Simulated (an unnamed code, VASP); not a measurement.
## Y2F3: VASP beside the unnamed code

```xyz
10
Lattice="5.5022 -0.0271 -0.0251 -0.0276 5.5078 0.0246 -0.0261 0.0250 5.5139" Properties=species:S:1:pos:R:3 pbc="T T T"
Y     4.0181    4.1296    4.1343
Y     4.2258    1.2473    1.2466
Y     1.3515    1.4615    4.1288
Y     1.3564    4.1201    1.4694
F     5.3910    2.7162    2.7243
F     2.7349    2.7441    5.5872
F     5.4962    2.8304    5.4725
F     2.7641    0.0785    2.7251
F     2.6667   -0.0463   -0.0431
F     0.0173   -0.0157    2.8296
```

Change from the starting cell: cell x1, atoms moved at random (sigma 0.1 Å) and cell strained at random (1.5 %), then relaxed without symmetry.

Alike in both runs: functional PBE; k mesh 4 × 4 × 4; occupations gaussian, width 0.2 eV; no spin polarisation.

The unnamed code relaxed the structure, and its values are those at the end. VASP's run is a single point on that final structure, the one shown.

```csv
,VASP,unnamed code
version,VASP 6.6.1,unnamed code
potentials or method,"VASP PAW PBE potentials, release 64 (Y_sv, F)","scalar-relativistic, plane waves, PAW"
plane-wave cutoff (eV),600,420
valence electrons in the cell,86,86
```

The unnamed code gave:

- gap on the k mesh at the Fermi level (eV): none
- pressure (GPa): 0.0
- rms of the force components (eV/Å): 0.007

Estimate VASP's values.

gap on the k mesh at the Fermi level (eV): none; pressure (GPa): -0.2; rms of the force components (eV/Å): 0.007.

A gap of «none» marks a metal or a gap that the smearing closes. The functional is the same, so the differences come from potentials, cutoffs and numerics.

How long it took:

- unnamed code: 290 s of wall time on 1 thread of an Arm Neoverse V2, started by `dft run input.yaml --threads 1 --pin off --max-ram 2560MiB --backend cpu --events-out ev --progress --plain --runs-dir out`.

Each run was timed once on a shared host, so it is rough. The unnamed code's time covers its whole relaxation, of 9 steps. The unnamed code was a development build. These times show the scale of the cost.
